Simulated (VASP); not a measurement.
# Al24H2O37 in VASP: a series of runs

Al24H2O37 is run at these levels: PBE+D3(BJ); tasks: single point.

Everything below comes from runs of VASP 6.6.1. Logs are shortened: lines on timing, memory, paths and dates and some standing lists are left out, and cuts for length are marked.

## 1. The cell of the first run

The cell holds a slab with vacuum, 63 atoms: a = 9.518 Å, b = 9.518 Å, c = 21.506 Å, α = 90.00°, β = 90.00°, γ = 120.00°.

## 2. Single point, PBE+D3(BJ)

INCAR reads:

```
SYSTEM = Al24H2O37
PREC     = Accurate       ! precision mode
ENCUT    = 520            ! plane-wave cutoff, eV
EDIFF    = 1E-6           ! SCF threshold, eV
ISMEAR   = 0              ! smearing method
SIGMA    = 0.03           ! smearing width, eV
LREAL    = Auto         
LASPH    = .TRUE.         ! aspherical terms in the spheres
NELM     = 120            ! most SCF steps
ALGO     = Normal         ! electronic algorithm
ISIF     = 2              ! what is computed and relaxed
LWAVE    = .FALSE.        ! write WAVECAR
LCHARG   = .FALSE.        ! write CHGCAR
GGA      = PE             ! functional
IVDW     = 12             ! dispersion correction
NBANDS   = 185            ! bands
GGA_COMPAT= .FALSE.      
NELMDL   = -8
```

KPOINTS reads:

```
Automatic mesh
0
G
  1 1 1
  0 0 0
```

POSCAR reads:

```
Al24H2O37
1.0
    9.5180000000      0.0000000000      0.0000000000
   -4.7590000000      8.2428300000      0.0000000000
    0.0000000000      0.0000000000     21.5063460000
Al O H
24 37 2
Direct
    0.0000000000      0.0000000000      0.2169200000
    0.3350294550      0.1686448561      0.3046078502
   -0.0002307048     -0.0002442824      0.3590500466
    0.3333330000      0.1666670000      0.1162450000
    0.1666670000      0.3333330000      0.1941760000
    0.1691957610      0.3343490881      0.3168068801
    0.0000000000      0.5000000000      0.2169200000
    0.3347541083      0.6652833569      0.3045183801
    0.0000318100      0.4993669637      0.3581000829
    0.3333330000      0.6666670000      0.1162450000
    0.1666670000      0.8333330000      0.1941760000
    0.1666564508      0.8331687629      0.3176956758
    0.5000000000      0.0000000000      0.2169200000
    0.8331215054      0.1666643796      0.3057857245
    0.5005904000      0.0002060596      0.3591246470
    0.8333330000      0.1666670000      0.1162450000
    0.6666670000      0.3333330000      0.1941760000
    0.6650839538      0.3344579456      0.3174078274
    0.5000000000      0.5000000000      0.2169200000
    0.8306870829      0.6656618105      0.3052827916
    0.5000349576      0.4999716804      0.3766739402
    0.8333330000      0.6666670000      0.1162450000
    0.6666670000      0.8333330000      0.1941760000
    0.6663040999      0.8314460685      0.3167670681
    0.1531200000      0.0000000000      0.1552100000
    0.0000000000      0.1531200000      0.1552100000
    0.3468800000      0.3468800000      0.1552100000
    0.4946970557      0.1754503795      0.3589934637
    0.3277531622      0.3214191347      0.3571455868
    0.1809828138      0.0057665454      0.3586787719
    0.0106604323      0.3361577173      0.2592681406
    0.1645901213      0.1758686686      0.2581393244
    0.3209058576      0.4878231723      0.2568563285
    0.1531200000      0.5000000000      0.1552100000
    0.0000000000      0.6531200000      0.1552100000
    0.3468800000      0.8468800000      0.1552100000
    0.4952605200      0.6730326043      0.3571115878
    0.3252289717      0.8186837871      0.3588994303
    0.1818066126      0.5045204547      0.3603272686
    0.0114232187      0.8353834874      0.2585112978
    0.1644796015      0.6748720453      0.2589260997
    0.3240690384      0.9881793056      0.2585262135
    0.6531200000      0.0000000000      0.1552100000
    0.5000000000      0.1531200000      0.1552100000
    0.8468800000      0.3468800000      0.1552100000
    0.9970227133      0.1767856693      0.3591585725
    0.8234257238      0.3194453066      0.3588679059
    0.6804868203      0.0035162685      0.3588851276
    0.5124150442      0.3334856760      0.2568157517
    0.6646286822      0.1749854638      0.2587224436
    0.8242925044      0.4890365610      0.2586603214
    0.6531200000      0.5000000000      0.1552100000
    0.5000000000      0.6531200000      0.1552100000
    0.8468800000      0.8468800000      0.1552100000
    0.9943392484      0.6747977635      0.3586742356
    0.8240487198      0.8190564827      0.3589722239
    0.6773319627      0.5049906409      0.3587107420
    0.5112576380      0.8354389633      0.2581357905
    0.6667803954      0.6788038973      0.2567901312
    0.8252950995      0.9900208756      0.2587531802
    0.4240100645      0.5009730229      0.4619567687
    0.3912028546      0.5817496944      0.4523002870
    0.3224098780      0.3967465113      0.4608120804
```

Potentials or basis: VASP PAW PBE potentials, release 64 (Al, O, H).

The run is started by

```
$ cat potpaw_PBE.64/Al/POTCAR potpaw_PBE.64/O/POTCAR potpaw_PBE.64/H/POTCAR > POTCAR
$ mpirun -np 1 vasp_gam > vasp.out
```

OUTCAR:

```text
SYSTEM = Al24H2O37
   PREC = Accurate
   ENCUT = 520
   EDIFF = 1E-6
   ISMEAR = 0
   LREAL = Auto
   LASPH = .TRUE.
   NELM = 120
   ISIF = 2
   GGA = PE
   IVDW = 12
   NELMDL = -8
 IVDW          = 12

 ion  position               nearest neighbor table
   1  0.000  0.000  0.217-  32 1.85  60 1.85  40 1.85  25 1.97  54 1.97  26 1.97  23 2.79   5 2.79
                            11 2.79   3 3.06   2 3.34  20 3.35  14 3.35
   2  0.335  0.169  0.305-  29 1.87  28 1.89  30 1.91  49 1.93  32 1.94  42 1.94  18 2.73   6 2.75
                            12 2.78  15 2.99   3 3.00  21 3.14  19 3.32  13 3.33   1 3.34
   3  1.000  1.000  0.359-  56 1.70  30 1.70  46 1.70  12 2.89  24 2.90   6 2.90  14 2.98  20 2.99
                             2 3.00   1 3.06
   4  0.333  0.167  0.116-  27 1.85  25 1.85  44 1.85   5 3.22  17 3.22  11 3.22
   5  0.167  0.333  0.194-  27 1.85  26 1.85  34 1.85  33 1.99  32 2.03  31 2.05   6 2.64  19 2.79
                             1 2.79   7 2.79   4 3.22  16 3.22  10 3.22
   6  0.169  0.334  0.317-  29 1.80  46 1.82  39 1.82  33 1.94  32 1.95  31 1.96   5 2.64   8 2.74
                             2 2.75  14 2.78   9 2.89   3 2.90  21 3.02
   7  0.000  0.500  0.217-  31 1.85  41 1.85  51 1.85  34 1.97  45 1.97  35 1.97  17 2.79  11 2.79
                             5 2.79   9 3.04   8 3.34  14 3.35  20 3.35
   8  0.335  0.665  0.305-  37 1.87  38 1.91  39 1.92  33 1.92  58 1.93  41 1.94   6 2.74  24 2.75
                            12 2.78   9 2.99  15 3.00  21 3.14  19 3.31  13 3.34   7 3.34
   9  0.000  0.499  0.358-  47 1.70  55 1.70  39 1.71  31 2.66  12 2.89   6 2.89  18 2.90  14 2.96
                             8 2.99  20 2.99   7 3.04
  10  0.333  0.667  0.116-  36 1.85  34 1.85  53 1.85  11 3.22  23 3.22   5 3.22
  11  0.167  0.833  0.194-  36 1.85  35 1.85  25 1.85  42 2.03  40 2.03  41 2.05  12 2.66  13 2.79
                             7 2.79   1 2.79  10 3.22  22 3.22   4 3.22
  12  0.167  0.833  0.318-  55 1.81  30 1.81  38 1.81  42 1.96  40 1.96  41 1.96  11 2.66   2 2.78
                            20 2.78   8 2.78   9 2.89   3 2.89  15 2.89
  13  0.500  0.000  0.217-  58 1.85  50 1.85  42 1.85  43 1.97  36 1.97  44 1.97  11 2.79  17 2.79
                            23 2.79  15 3.06   2 3.33   8 3.34  14 3.35
  14  0.833  0.167  0.306-  47 1.89  48 1.89  46 1.90  50 1.93  60 1.93  31 1.93  24 2.77  18 2.78
                             6 2.78   9 2.96  15 2.97   3 2.98  13 3.35   7 3.35   1 3.35
  15  0.501  0.000  0.359-  28 1.70  48 1.70  38 1.70  12 2.89  18 2.90  24 2.90  14 2.97   2 2.99
                             8 3.00  13 3.06
  16  0.833  0.167  0.116-  45 1.85  43 1.85  26 1.85  17 3.22   5 3.22  23 3.22
  17  0.667  0.333  0.194-  45 1.85  44 1.85  52 1.85  49 1.99  51 2.04  50 2.04  18 2.65   7 2.79
                            13 2.79  19 2.79  16 3.22   4 3.22  22 3.22
  18  0.665  0.334  0.317-  57 1.80  28 1.81  47 1.82  49 1.95  51 1.96  50 1.97  17 2.65   2 2.73
                            20 2.74  14 2.78   9 2.90  15 2.90  21 3.01
  19  0.500  0.500  0.217-  49 1.86  59 1.86  33 1.86  52 1.97  53 1.97  27 1.97   5 2.79  23 2.79
                            17 2.79   8 3.31   2 3.32  20 3.32
  20  0.831  0.666  0.305-  57 1.89  56 1.89  55 1.90  59 1.93  51 1.93  40 1.95  24 2.73  18 2.74
                            12 2.78   3 2.99   9 2.99  21 3.13  19 3.32   1 3.35   7 3.35
  21  0.500  0.500  0.377-  57 1.71  29 1.72  37 1.72  61 1.97  18 3.01   6 3.02  24 3.02  20 3.13
                             8 3.14   2 3.14
  22  0.833  0.667  0.116-  54 1.85  52 1.85  35 1.85  23 3.22  11 3.22  17 3.22
  23  0.667  0.833  0.194-  54 1.85  53 1.85  43 1.85  59 1.99  58 2.03  60 2.04  24 2.64   1 2.79
                            19 2.79  13 2.79  22 3.22  10 3.22  16 3.22
  24  0.666  0.831  0.317-  37 1.79  56 1.81  48 1.82  59 1.94  58 1.96  60 1.96  23 2.64  20 2.73
                             8 2.75  14 2.77   3 2.90  15 2.90  21 3.02
  25  0.153  0.000  0.155-   4 1.85  11 1.85   1 1.97
  26  0.000  0.153  0.155-  16 1.85   5 1.85   1 1.97
  27  0.347  0.347  0.155-   4 1.85   5 1.85  19 1.97
  28  0.495  0.175  0.359-  15 1.70  18 1.81   2 1.89
  29  0.328  0.321  0.357-  21 1.72   6 1.80   2 1.87
  30  0.181  0.006  0.359-   3 1.70  12 1.81   2 1.91
  31  0.011  0.336  0.259-   7 1.85  14 1.93   6 1.96   5 2.05   9 2.66
  32  0.165  0.176  0.258-   1 1.85   2 1.94   6 1.95   5 2.03
  33  0.321  0.488  0.257-  19 1.86   8 1.92   6 1.94   5 1.99
  34  0.153  0.500  0.155-  10 1.85   5 1.85   7 1.97
  35  0.000  0.653  0.155-  22 1.85  11 1.85   7 1.97
  36  0.347  0.847  0.155-  10 1.85  11 1.85  13 1.97
  37  0.495  0.673  0.357-  21 1.72  24 1.79   8 1.87
  38  0.325  0.819  0.359-  15 1.70  12 1.81   8 1.91
  39  0.182  0.505  0.360-   9 1.71   6 1.82   8 1.92
  40  0.011  0.835  0.259-   1 1.85  20 1.95  12 1.96  11 2.03
  41  0.164  0.675  0.259-   7 1.85   8 1.94  12 1.96  11 2.05
  42  0.324  0.988  0.259-  13 1.85   2 1.94  12 1.96  11 2.03
  43  0.653  0.000  0.155-  16 1.85  23 1.85  13 1.97
[... 243 lines left out ...]
   NGX,Y,Z   is equivalent  to a cutoff of  12.58, 12.58, 12.37 a.u.
   NGXF,Y,Z  is equivalent  to a cutoff of  25.15, 25.15, 24.74 a.u.
 SYSTEM =  Al24H2O37
   PREC   = accura    normal or accurate (medium, high low for compatibility)
   ISTART =      0    job   : 0-new  1-cont  2-samecut
   ICHARG =      2    charge: 1-file 2-atom 10-const
   ISPIN  =      1    spin polarized calculation?
   LNONCOLLINEAR =      F non collinear calculations
   LSORBIT =      F    spin-orbit coupling
   LASPH  =      T    aspherical Exc in radial PAW
   ENCUT  =  520.0 eV  38.22 Ry    6.18 a.u.  17.70 17.70 39.99*2*pi/ulx,y,z
   NELM   =    120;   NELMIN=  2; NELMDL= -8     # of ELM steps
   EDIFF  = 0.1E-05   stopping-criterion for ELM
   LREAL  =      T    real-space projection
   EDIFFG = 0.1E-04   stopping-criterion for IOM
   NSW    =      0    number of steps for IOM
   IBRION =     -1    ionic relax: 0-MD 1-quasi-New 2-CG
   NFREE  =      0    steps in history (QN), initial steepest desc. (CG)
   ISIF   =      2    stress and relaxation
   ISYM   =      2    0-nonsym 1-usesym 2-fastsym
   POTIM  = 0.5000    time-step for ionic-motion
   TEBEG  =    0.0;   TEEND  =   0.0 temperature during run
   PSTRESS=    0.0 pullay stress
   NELECT =     296.0000    total number of electrons
   NUPDOWN=      -1.0000    fix difference up-down
   EMIN   =  10.00;   EMAX   =-10.00  energy-range for DOS
   EFERMI =   0.00;   METHOD = LEGACY
   ISMEAR =     0;   SIGMA  =   0.03  broadening in eV -4-tet -1-fermi 0-gaus
   EFERMI_NEDOS =   21; number of points for ismear=-14 and -15
   IALGO  =     38    algorithm
   IMIX   =      4    mixing-type and parameters
     AMIX     =   0.40;   BMIX     =  1.00
     AMIX_MAG =   1.60;   BMIX_MAG =  1.00
  volume/ion in A,a.u.               =      26.78       180.74
  Fermi-wavevector in a.u.,A,eV,Ry     =   0.916451  1.731841 11.427290  0.839882
  Thomas-Fermi vector in A             =   2.041308
   LORBIT       =      0    0 simple, 1 ext, 2 COOP (PROOUT), +10 PAW based schemes
   GGA     = PE    functional components
   LHFCALC =     F    Hartree Fock is set to
   AEXX    =    0.0000 exact exchange contribution
   IVDW    =    12    specifies the selected vdW correction
   LEPSILON=     F    determine dielectric tensor
   LRPA    =     F    only Hartree local field effects (RPA)
 non-spin polarized calculation
 Gauss-broadening in eV      SIGMA  =   0.03
  energy-cutoff  :      520.00
  volume of cell :     1687.29
 maximum number of plane-waves:     22759
 NGX is ok and might be reduce to    70
   NGX = 35   NGY = 35   NGZ = 79

 number of electron     295.9999961 magnetization

 Free energy of the ion-electron system (eV)
  ---------------------------------------------------
  ext. energy  EPLUGINS =         0.00000000
  ---------------------------------------------------
  free energy    TOTEN  =      -438.69817808 eV

  energy without entropy =     -438.69817808  energy(sigma->0) =     -438.69817808

 E-fermi :  -0.7748     XC(G=0):  -4.4494

 val. band max:       -0.9405942549   @ k =   0.0000   0.0000   0.0000
 cond. band min:      -0.4929134401   @ k =   0.0000   0.0000   0.0000
 fundamental gap:      0.4476808148
 Fermi energy:        -0.7747848143

 k-point     1 :       0.0000    0.0000    0.0000
  band No.  band energies     occupation
      1     -23.0088      2.00000
      2     -20.3487      2.00000
      3     -19.5070      2.00000
      4     -19.4888      2.00000
      5     -19.4691      2.00000
      6     -19.2276      2.00000
[... 152 lines left out ...]
    159       4.3684      0.00000
    160       4.4444      0.00000
 [bands above 160 left out]

------------------------ aborting loop because EDIFF is reached ----------------------------------------

 Edisp (eV)   -9.91345

 E8    (eV) :    -3.8770

  FORCE on cell =-STRESS in cart. coord.  units (eV):
  Direction    XX          YY          ZZ          XY          YZ          ZX
  --------------------------------------------------------------------------------------
  -------------------------------------------------------------------------------------
  Total      26.31129    27.52411   -36.91266     0.09742    -0.01413     0.00429
  in kB      24.98412    26.13576   -35.05075     0.09250    -0.01341     0.00407
  external pressure =        5.36 kB  Pullay stress =        0.00 kB

 VOLUME and BASIS-vectors are now :
 -----------------------------------------------------------------------------
  energy-cutoff  :      520.00
  volume of cell :     1687.29
      direct lattice vectors                 reciprocal lattice vectors
     9.518000000  0.000000000  0.000000000     0.105064089  0.060658779  0.000000000
    -4.759000000  8.242830000  0.000000000     0.000000000  0.121317557  0.000000000
     0.000000000  0.000000000 21.506346000     0.000000000  0.000000000  0.046497903

 POSITION                                       TOTAL-FORCE (eV/Angst)
 -----------------------------------------------------------------------------------
      0.00000      0.00000      4.66516         0.008534     -0.056426     -2.429260
      2.38623      1.39011      6.55100        -0.000749      0.004862      0.009250
      4.75797      8.24082      7.72185         0.001190     -0.001547      0.042179
      2.37950      1.37381      2.50001         0.021500      0.031577      6.576364
      0.00000      2.74761      4.17602         0.057782      0.098588     -0.576745
      0.01924      2.75598      6.81336         0.004428      0.002796      0.013763
[... 55 lines left out ...]
      0.95492      4.79526      9.72733        -0.050260      0.088068     -0.000509
      1.18058      3.27031      9.91038        -0.026448     -0.107210      0.020044
 -----------------------------------------------------------------------------------
    total drift:                               -0.010127      0.001348     -0.033275

  FREE ENERGIE OF THE ION-ELECTRON SYSTEM (eV)
  ---------------------------------------------------
  free  energy   TOTEN  =      -448.6116265986 eV

  energy  without entropy=     -448.6116265986  energy(sigma->0) =     -448.61162660
```

Run time: 27 min. Hardware: 1 thread of Oxide Virtual Turin-like, shared host; peak memory 1.4 GiB.

Results:

```
Free energy                : -448.6116 eV
Largest force              : 6.585 eV/Å
Dispersion energy per atom : -0.157 eV
```

Forces in eV/Å, atoms in the order of the input:
```
Al   0.009 -0.056 -2.429
Al  -0.001  0.005  0.009
Al   0.001 -0.002  0.042
Al   0.021  0.032  6.576
Al   0.058  0.099 -0.577
Al   0.004  0.003  0.014
Al  -0.030  0.005 -2.445
Al   0.002  0.000  0.011
Al   0.003  0.006  0.045
Al   0.024 -0.031  6.578
Al  -0.032  0.021 -0.513
Al   0.001 -0.001  0.013
Al   0.004  0.051 -2.434
Al   0.000 -0.002  0.014
Al  -0.004 -0.004  0.043
Al  -0.005 -0.011  6.585
Al  -0.115 -0.043 -0.476
Al  -0.004  0.007  0.012
Al   0.020  0.000 -1.871
Al  -0.006 -0.005  0.014
Al   0.011  0.003  0.071
Al  -0.045  0.006  6.579
Al   0.082 -0.085 -0.558
Al  -0.001 -0.003  0.019
O    1.909  0.478 -1.221
O   -1.401  1.430 -1.209
O   -0.520 -1.950 -1.329
O   -0.014  0.017 -0.015
O   -0.007 -0.017 -0.016
O    0.028  0.004 -0.015
O    0.002  0.001  0.001
O   -0.002  0.002  0.001
O   -0.005 -0.002  0.000
O    1.819  0.495 -1.274
O   -1.341  1.403 -1.180
O   -0.552 -1.906 -1.207
O   -0.017  0.016 -0.021
O   -0.007 -0.021 -0.015
O    0.025 -0.001 -0.011
O    0.005 -0.002  0.001
O    0.001  0.003  0.002
O   -0.005 -0.002  0.000
O    1.923  0.508 -1.235
O   -1.358  1.327 -1.301
O   -0.516 -1.892 -1.188
O   -0.016  0.028 -0.020
O   -0.014 -0.029 -0.020
O    0.031 -0.002 -0.020
O    0.002 -0.002  0.001
O    0.001  0.006  0.002
O   -0.001 -0.002  0.000
O    1.967  0.533 -1.339
O   -1.444  1.419 -1.336
O   -0.476 -1.835 -1.298
O   -0.012  0.022 -0.016
O   -0.017 -0.023 -0.017
O    0.022 -0.002 -0.020
O    0.005 -0.001  0.001
O    0.002  0.005  0.002
O   -0.003  0.000  0.005
O    0.065  0.016 -0.034
H   -0.050  0.088 -0.001
H   -0.026 -0.107  0.020
```

Caveat: the k points lie up to 0.76 Å⁻¹ apart; there is no dipole correction, which matters where the two faces differ.

[end of part 1 of 2]
